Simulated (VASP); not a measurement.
# CaO (Fm-3m) in VASP: notebook

The runs below take CaO through single point, with r2SCAN.

All numbers are computed with VASP 6.6.1; they aren't measurements. Logs are shortened: lines on timing, memory, paths and dates and some standing lists are left out, and cuts for length are marked.

## (1) The cell of the first run

The structure is cubic, space group Fm-3m (No. 225). The conventional cell has a = 4.870 Å, b = 4.870 Å, c = 4.870 Å, α = 90.00°, β = 90.00°, γ = 90.00°. Ca (site symmetry m-3m) has 6 O at 2.44 Å within 3.2 Å. O (site symmetry m-3m) has 6 Ca at 2.44 Å within 3.2 Å.

## (2) Single point, r2SCAN

POSCAR reads:

```
CaO
1.0
    0.0000000000      2.4351850560      2.4351850560
    2.4351850560      0.0000000000      2.4351850560
    2.4351850560      2.4351850560      0.0000000000
Ca O
1 1
Direct
    0.0000000000      0.0000000000      0.0000000000
    0.5000000000      0.5000000000      0.5000000000
```

INCAR.step1 reads:

```
SYSTEM = CaO
ALGO = Normal ; EDIFF = 1E-4
ENCUT = 520 ; GGA = PE
ISMEAR = -1 ; LASPH = .True.
LCHARG = .False. ; LREAL = .False.
LWAVE = .True. ; NBANDS = 15
NELM = 100 ; PREC = Accurate
SIGMA = 0.05
```

INCAR.step2 reads:

```
SYSTEM = CaO
ALGO = Normal ; EDIFF = 1E-6
ENCUT = 520 ; ISIF = 2
ISMEAR = -1 ; ISTART = 1
LASPH = .True. ; LCHARG = .False.
LMIXTAU = .True. ; LREAL = .False.
LWAVE = .False. ; METAGGA = R2SCAN
NBANDS = 15 ; NELM = 100
PREC = Accurate ; SIGMA = 0.05
```

KPOINTS reads:

```
k-points
0
Gamma
  10 10 10
  0 0 0
```

Potentials or basis: VASP PAW PBE potentials, release 64 (Ca_sv, O).

The run is started by

```sh
$ cat potpaw_PBE.64/Ca_sv/POTCAR potpaw_PBE.64/O/POTCAR > POTCAR
$ cp INCAR.step1 INCAR
$ mpirun -np 1 vasp_std > vasp.out
$ cp INCAR.step2 INCAR
$ mpirun -np 1 vasp_std > vasp.out
```

OUTCAR:

```text
SYSTEM = CaO
   EDIFF = 1E-6
   ENCUT = 520
   ISIF = 2
   ISMEAR = -1
   ISTART = 1
   LASPH = .True.
   LREAL = .False.
   METAGGA = R2SCAN
   NELM = 100
   PREC = Accurate

 ion  position               nearest neighbor table
   1  0.000  0.000  0.000-   2 2.44   2 2.44   2 2.44   2 2.44   2 2.44   2 2.44
   2  0.500  0.500  0.500-   1 2.44   1 2.44   1 2.44   1 2.44   1 2.44   1 2.44

  LATTYP: Found a face centered cubic cell.
 ALAT       =     4.8703701120

  Lattice vectors:

 A1 = (   0.0000000000,   2.4351850560,   2.4351850560)
 A2 = (   2.4351850560,   0.0000000000,   2.4351850560)
 A3 = (   2.4351850560,   2.4351850560,   0.0000000000)

Analysis of symmetry for initial positions (statically):
=====================================================================
 Subroutine PRICEL returns:
 Original cell was already a primitive cell.

 Routine SETGRP: Setting up the symmetry group for a
 face centered cubic supercell.

 Subroutine GETGRP returns: Found 48 space group operations
 (whereof 48 operations were pure point group operations)
 out of a pool of 48 trial point group operations.

The static configuration has the point symmetry O_h .

Analysis of symmetry for dynamics (positions and initial velocities):
=====================================================================
 Subroutine PRICEL returns:
 Original cell was already a primitive cell.

 Routine SETGRP: Setting up the symmetry group for a
 face centered cubic supercell.

 Subroutine GETGRP returns: Found 48 space group operations
 (whereof 48 operations were pure point group operations)
 out of a pool of 48 trial point group operations.

The dynamic configuration has the point symmetry O_h .

 Subroutine INISYM returns: Found 48 space group operations
 (whereof 48 operations are pure point group operations),
 and found     1 'primitive' translations

----------------------------------------------------------------------------------------

                                     Primitive cell

  volume of cell :      28.8819

  direct lattice vectors                    reciprocal lattice vectors
     0.000000000  2.435185056  2.435185056    -0.205323205  0.205323205  0.205323205
     2.435185056  0.000000000  2.435185056     0.205323205 -0.205323205  0.205323205
     2.435185056  2.435185056  0.000000000     0.205323205  0.205323205 -0.205323205

  length of vectors
     3.443871733  3.443871733  3.443871733     0.355630223  0.355630223  0.355630223

  position of ions in fractional coordinates (direct lattice)
     0.000000000  0.000000000  0.000000000
     0.500000000  0.500000000  0.500000000

  ion indices of the primitive-cell ions
   primitive index   ion index
                 1           1
                 2           2

----------------------------------------------------------------------------------------

 KPOINTS: k-points

Automatic generation of k-mesh.
 Grid dimensions read from file:
 generate k-points for:   10   10   10

 Generating k-lattice:

  Cartesian coordinates                     Fractional coordinates (reciprocal lattice)
    -0.020532320  0.020532320  0.020532320     0.100000000  0.000000000  0.000000000
     0.020532320 -0.020532320  0.020532320     0.000000000  0.100000000  0.000000000
     0.020532320  0.020532320 -0.020532320     0.000000000  0.000000000  0.100000000

  Length of vectors
     0.035563022  0.035563022  0.035563022

  Shift w.r.t. Gamma in fractional coordinates (k-lattice)
     0.000000000  0.000000000  0.000000000

 Subroutine IBZKPT returns following result:
 ===========================================

 Found     47 irreducible k-points:

 Following reciprocal coordinates:
            Coordinates               Weight
  0.000000  0.000000  0.000000      1.000000
  0.100000  0.000000  0.000000      8.000000
  0.200000  0.000000  0.000000      8.000000
  0.300000  0.000000  0.000000      8.000000
  0.400000  0.000000  0.000000      8.000000
  0.500000  0.000000  0.000000      4.000000
[... 16 lines left out ...]
  0.300000  0.300000  0.000000      6.000000
  0.400000  0.300000  0.000000     24.000000
 [... further k-points ...]
   k-points           NKPTS =     47   k-points in BZ     NKDIM =     47   number of bands    NBANDS=     15
   number of dos      NEDOS =    301   number of ions     NIONS =      2
   total plane-waves  NPLWV =  21952
   dimension x,y,z NGX =    28 NGY =   28 NGZ =   28
   dimension x,y,z NGXF=    56 NGYF=   56 NGZF=   56
   ions per type =               1   1
   NGX,Y,Z   is equivalent  to a cutoff of  13.52, 13.52, 13.52 a.u.
   NGXF,Y,Z  is equivalent  to a cutoff of  27.03, 27.03, 27.03 a.u.
 SYSTEM =  CaO
   PREC   = accura    normal or accurate (medium, high low for compatibility)
   ISTART =      1    job   : 0-new  1-cont  2-samecut
   ICHARG =      0    charge: 1-file 2-atom 10-const
   ISPIN  =      1    spin polarized calculation?
   LNONCOLLINEAR =      F non collinear calculations
   LSORBIT =      F    spin-orbit coupling
   LASPH  =      T    aspherical Exc in radial PAW
   ENCUT  =  520.0 eV  38.22 Ry    6.18 a.u.   6.40  6.40  6.40*2*pi/ulx,y,z
   NELM   =    100;   NELMIN=  2; NELMDL=  0     # of ELM steps
   EDIFF  = 0.1E-05   stopping-criterion for ELM
   LREAL  =      F    real-space projection
   EDIFFG = 0.1E-04   stopping-criterion for IOM
   NSW    =      0    number of steps for IOM
   IBRION =     -1    ionic relax: 0-MD 1-quasi-New 2-CG
   NFREE  =      0    steps in history (QN), initial steepest desc. (CG)
   ISIF   =      2    stress and relaxation
   ISYM   =      2    0-nonsym 1-usesym 2-fastsym
   POTIM  = 0.5000    time-step for ionic-motion
   TEBEG  =    0.0;   TEEND  =   0.0 temperature during run
   PSTRESS=    0.0 pullay stress
   NELECT =      16.0000    total number of electrons
   NUPDOWN=      -1.0000    fix difference up-down
   EMIN   =  10.00;   EMAX   =-10.00  energy-range for DOS
   EFERMI =   0.00;   METHOD = LEGACY
   ISMEAR =    -1;   SIGMA  =   0.05  broadening in eV -4-tet -1-fermi 0-gaus
   EFERMI_NEDOS =   21; number of points for ismear=-14 and -15
   IALGO  =     38    algorithm
   IMIX   =      4    mixing-type and parameters
     AMIX     =   0.40;   BMIX     =  1.00
     AMIX_MAG =   1.60;   BMIX_MAG =  1.00
  volume/ion in A,a.u.               =      14.44        97.45
  Fermi-wavevector in a.u.,A,eV,Ry     =   1.344537  2.540807 24.596348  1.807781
  Thomas-Fermi vector in A             =   2.472523
   LORBIT       =      0    0 simple, 1 ext, 2 COOP (PROOUT), +10 PAW based schemes
   METAGGA = R2SCAN    functional components
   LHFCALC =     F    Hartree Fock is set to
   AEXX    =    0.0000 exact exchange contribution
   IVDW    =     0    specifies the selected vdW correction
   LEPSILON=     F    determine dielectric tensor
   LRPA    =     F    only Hartree local field effects (RPA)
 non-spin polarized calculation
  energy-cutoff  :      520.00
  volume of cell :       28.88
 maximum number of plane-waves:       794
 NGX is ok and might be reduce to    28

 number of electron      16.0000003 magnetization

 Free energy of the ion-electron system (eV)
  ---------------------------------------------------
  ext. energy  EPLUGINS =         0.00000000
  ---------------------------------------------------
  free energy    TOTEN  =       -19.44127258 eV

  energy without entropy =      -19.44127258  energy(sigma->0) =      -19.44127258

 E-fermi :   2.7689     XC(G=0): -10.8667

 val. band max:        1.7980729366   @ k =   0.0000   0.0000   0.0000
 cond. band min:       5.9932332772   @ k =   0.5000   0.5000   0.0000
 fundamental gap:      4.1951603405
 Fermi energy:         2.7688513970

 k-point     1 :       0.0000    0.0000    0.0000
  band No.  band energies     occupation
      1     -37.4297      2.00000
      2     -17.3471      2.00000
      3     -17.3471      2.00000
      4     -17.3471      2.00000
      5     -14.5997      2.00000
      6       1.7981      2.00000
      7       1.7981      2.00000
      8       1.7981      2.00000
      9       6.8991      0.00000
     10       8.5489      0.00000
     11       8.5489      0.00000
     12       8.5489      0.00000
     13      10.0767      0.00000
     14      10.0767      0.00000
     15      17.3086      0.00000

 k-point     2 :       0.1000    0.0000    0.0000
  band No.  band energies     occupation
      1     -37.4217      2.00000
      2     -17.4763      2.00000
      3     -17.3515      2.00000
      4     -17.3515      2.00000
      5     -14.4638      2.00000
      6       1.4608      2.00000
      7       1.6710      2.00000
      8       1.6710      2.00000
      9       7.3469      0.00000
     10       8.5104      0.00000
     11       8.7156      0.00000
     12       8.7156      0.00000
     13      10.3042      0.00000
     14      10.3042      0.00000
     15      17.6916      0.00000

 k-point     3 :       0.2000    0.0000    0.0000
  band No.  band energies     occupation
      1     -37.4006      2.00000
      2     -17.7703      2.00000
      3     -17.3631      2.00000
      4     -17.3631      2.00000
      5     -14.1509      2.00000
      6       0.7291      2.00000
      7       1.3629      2.00000
      8       1.3630      2.00000
      9       8.3379      0.00000
     10       8.5704      0.00000
     11       9.1763      0.00000
     12       9.1763      0.00000
     13      10.8979      0.00000
     14      10.8979      0.00000
     15      18.2315      0.00000
[... 343 lines left out ...]
 k-point    23 :       0.3000    0.3000    0.0000
  band No.  band energies     occupation
      1     -37.3574      2.00000
      2     -17.8708      2.00000
      3     -17.4765      2.00000
      4     -17.4765      2.00000
      5     -14.1177      2.00000
      6       0.1226      2.00000
      7       1.4610      2.00000
      8       1.4610      2.00000
      9       6.6889      0.00000
     10       9.2942      0.00000
     11      10.7787      0.00000
     12      10.8320      0.00000
     13      10.8320      0.00000
     14      12.6628      0.00000
     15      19.5579      0.00000

 k-point    24 :       0.4000    0.3000    0.0000
  band No.  band energies     occupation
      1     -37.3411      2.00000
      2     -17.9225      2.00000
      3     -17.5197      2.00000
      4     -17.4963      2.00000
      5     -14.1186      2.00000
      6       0.1668      2.00000
      7       1.2610      2.00000
      8       1.3539      2.00000
      9       6.6461      0.00000
     10       9.8689      0.00000
     11      11.0744      0.00000
     12      11.1107      0.00000
     13      11.2572      0.00000
     14      13.0613      0.00000
     15      17.9208      0.00000

 [... further k-points ...]

------------------------ aborting loop because EDIFF is reached ----------------------------------------

  FORCE on cell =-STRESS in cart. coord.  units (eV):
  Direction    XX          YY          ZZ          XY          YZ          ZX
  --------------------------------------------------------------------------------------
  -------------------------------------------------------------------------------------
  Total       -0.7397445     -0.7397445     -0.7397445     -0.0000000     -0.0000000      0.0000000
  in kB      -41.0361331    -41.0361331    -41.0361331     -0.0000000     -0.0000000      0.0000000
  external PRESSURE =     -41.0361331 kB  Pullay stress =       0.0000000 kB

 VOLUME and BASIS-vectors are now :
 -----------------------------------------------------------------------------
  energy-cutoff  :      520.00
  volume of cell :       28.88
      direct lattice vectors                 reciprocal lattice vectors
     0.000000000  2.435185056  2.435185056    -0.205323205  0.205323205  0.205323205
     2.435185056  0.000000000  2.435185056     0.205323205 -0.205323205  0.205323205
     2.435185056  2.435185056  0.000000000     0.205323205  0.205323205 -0.205323205

 POSITION                                       TOTAL-FORCE (eV/Angst)
 -----------------------------------------------------------------------------------
      0.00000      0.00000      0.00000        -0.000000     -0.000000     -0.000000
      2.43519      2.43519      2.43519         0.000000      0.000000      0.000000
 -----------------------------------------------------------------------------------
    total drift:                                0.000000      0.000000      0.000000

  FREE ENERGIE OF THE ION-ELECTRON SYSTEM (eV)
  ---------------------------------------------------
  free  energy   TOTEN  =       -19.4412725849 eV

  energy  without entropy=      -19.4412725848  energy(sigma->0) =      -19.44127258
```

Wall time 55 s (1 thread of Intel Xeon 6975P-C (Granite Rapids), shared host); peak memory 0.17 GiB.

What came out:

```yaml
Free_energy: -19.4413 eV
Pressure: -4.1 GPa
Band_gap_on_the_k_mesh: 4.20 eV (least direct gap 4.58 eV)
```

Levels at points of the mesh, in eV from the valence-band top:
```csv
k point,band 5,band 6,band 7,band 8,band 9,band 10,band 11,band 12
"(0.00, 0.00, 0.00)",-16.40,0.00,0.00,0.00,5.10,6.75,6.75,6.75
"(0.50, 0.00, 0.00)",-15.29,-2.51,-1.12,-1.12,7.51,8.83,8.83,8.90
"(0.50, 0.50, 0.00)",-16.18,-1.31,-0.38,-0.38,4.20,8.47,9.40,9.96
```

Caveat: the cell stands under tension; the PAW data sets were made with another functional, which shifts forces and pressure a little. A k mesh can miss the band edges.

## (3) Single point, r2SCAN

This run uses another cell than the first one, of 14.72 Å³/atom.

POSCAR reads:

```
CaO
1.0
    0.0000000000      2.4506962070      2.4506962070
    2.4506962070      0.0000000000      2.4506962070
    2.4506962070      2.4506962070      0.0000000000
Ca O
1 1
Direct
    0.0000000000      0.0000000000      0.0000000000
    0.5000000000      0.5000000000      0.5000000000
```

INCAR.step1 reads:

```
SYSTEM = CaO
PREC = Accurate
ENCUT = 520
ISMEAR = -1
SIGMA = 0.05
LREAL = .False.
LASPH = .True.
NELM = 100
NBANDS = 15
GGA = PE
ALGO = Normal
EDIFF = 1E-4
LWAVE = .True.
LCHARG = .False.
```

INCAR.step2 reads:

```
SYSTEM = CaO
PREC = Accurate
ENCUT = 520
EDIFF = 1E-6
ISMEAR = -1
SIGMA = 0.05
LREAL = .False.
LASPH = .True.
NELM = 100
ALGO = Normal
ISIF = 2
LWAVE = .False.
LCHARG = .False.
METAGGA = R2SCAN
LMIXTAU = .True.
NBANDS = 15
ISTART = 1
```

KPOINTS reads:

```
regular mesh
0
Gamma
  10 10 10
  0 0 0
```

Potentials or basis: VASP PAW PBE potentials, release 64 (Ca_sv, O).

The run is started by

```sh
$ cat potpaw_PBE.64/Ca_sv/POTCAR potpaw_PBE.64/O/POTCAR > POTCAR
$ cp INCAR.step1 INCAR
$ mpirun -np 1 vasp_std > vasp.out
$ cp INCAR.step2 INCAR
$ mpirun -np 1 vasp_std > vasp.out
```

OUTCAR:

```text
SYSTEM = CaO
   PREC = Accurate
   ENCUT = 520
   EDIFF = 1E-6
   ISMEAR = -1
   LREAL = .False.
   LASPH = .True.
   NELM = 100
   ISIF = 2
   METAGGA = R2SCAN
   ISTART = 1

 ion  position               nearest neighbor table
   1  0.000  0.000  0.000-   2 2.45   2 2.45   2 2.45   2 2.45   2 2.45   2 2.45
   2  0.500  0.500  0.500-   1 2.45   1 2.45   1 2.45   1 2.45   1 2.45   1 2.45

  LATTYP: Found a face centered cubic cell.
 ALAT       =     4.9013924140

  Lattice vectors:

 A1 = (   0.0000000000,   2.4506962070,   2.4506962070)
 A2 = (   2.4506962070,   0.0000000000,   2.4506962070)
 A3 = (   2.4506962070,   2.4506962070,   0.0000000000)

Analysis of symmetry for initial positions (statically):
=====================================================================
 Subroutine PRICEL returns:
 Original cell was already a primitive cell.

 Routine SETGRP: Setting up the symmetry group for a
 face centered cubic supercell.

 Subroutine GETGRP returns: Found 48 space group operations
 (whereof 48 operations were pure point group operations)
[... 176 lines left out ...]
      4     -17.5430      2.00000
      5     -14.6655      2.00000
      6       1.6976      2.00000
      7       1.6976      2.00000
      8       1.6976      2.00000
      9       6.6466      0.00000
     10       8.3974      0.00000
     11       8.3975      0.00000
     12       8.3975      0.00000
     13       9.8936      0.00000
     14       9.8936      0.00000
[... 401 lines left out ...]
      2     -18.0743      2.00000
      3     -17.7044      2.00000
      4     -17.6827      2.00000
      5     -14.2110      2.00000
      6       0.0830      2.00000
      7       1.1654      2.00000
      8       1.2571      2.00000
      9       6.5322      0.00000
     10       9.6226      0.00000
     11      10.8632      0.00000
     12      10.8912      0.00000
     13      11.0400      0.00000
     14      12.7825      0.00000
     15      17.5609      0.00000

 [... further k-points ...]

------------------------ aborting loop because EDIFF is reached ----------------------------------------

  FORCE on cell =-STRESS in cart. coord.  units (eV):
  Direction    XX          YY          ZZ          XY          YZ          ZX
  --------------------------------------------------------------------------------------
  -------------------------------------------------------------------------------------
  Total       -1.0859398     -1.0859398     -1.0859398      0.0000000     -0.0000000      0.0000000
  in kB      -59.1041373    -59.1041373    -59.1041373      0.0000000     -0.0000000      0.0000000
  external PRESSURE =     -59.1041373 kB  Pullay stress =       0.0000000 kB

 VOLUME and BASIS-vectors are now :
 -----------------------------------------------------------------------------
  energy-cutoff  :      520.00
  volume of cell :       29.44
      direct lattice vectors                 reciprocal lattice vectors
     0.000000000  2.450696207  2.450696207    -0.204023656  0.204023656  0.204023656
     2.450696207  0.000000000  2.450696207     0.204023656 -0.204023656  0.204023656
     2.450696207  2.450696207  0.000000000     0.204023656  0.204023656 -0.204023656

 POSITION                                       TOTAL-FORCE (eV/Angst)
 -----------------------------------------------------------------------------------
      0.00000      0.00000      0.00000         0.000000      0.000000      0.000000
      2.45070      2.45070      2.45070        -0.000000     -0.000000     -0.000000
 -----------------------------------------------------------------------------------
    total drift:                                0.000000      0.000000      0.000000

  FREE ENERGIE OF THE ION-ELECTRON SYSTEM (eV)
  ---------------------------------------------------
  free  energy   TOTEN  =       -19.4245958932 eV

  energy  without entropy=      -19.4245958931  energy(sigma->0) =      -19.42459589
```

It took 48 s on 1 thread of Intel Xeon 6975P-C (Granite Rapids), shared host; peak memory 0.17 GiB.

What came out:

```
Free energy            : -19.4246 eV
Pressure               : -5.9 GPa
Band gap on the k mesh : 4.20 eV (least direct gap 4.58 eV)
```

Caveat: the cell stands under tension; the PAW data sets were made with another functional, which shifts forces and pressure a little. A k mesh can miss the band edges.
